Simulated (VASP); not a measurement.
Ir, 5 atoms in the cell. The cell holds a slab with vacuum, 5 atoms: a = 2.737 Å, b = 2.737 Å, c = 23.939 Å, α = 90.00°, β = 90.00°, γ = 120.00°. 

* Program: VASP 6.6.1
* Task: relaxation of the atoms
* Functional: PBE
* Potentials or basis: VASP PAW PBE potentials, release 64 (Ir)
* Cutoff: 520 eV
* k mesh: 15 × 15 × 1
* Occupations: gaussian, width 0.1 eV
* Spin: no spin polarisation
* Dipole correction: yes
* Further INCAR settings: ALGO = Normal; EDIFF = 1e-07; IBRION = 2; EDIFFG = -0.02; NSW = 80

Potentials or basis: VASP PAW PBE potentials, release 64 (Ir).

Launch:

```console
$ cat potpaw_PBE.64/Ir/POTCAR > POTCAR
$ mpirun -np 1 vasp_std > vasp.out
```

Hardware: 1 thread of AMD EPYC (Zen 3), with other jobs on the host.

Question: How long does it take, and how much memory?

Answer: Wall time 13 min on 1 thread of AMD EPYC (Zen 3) (shared host), peak memory 0.28 GiB. Counts: scf iterations 84, k points 27, ion steps 6.
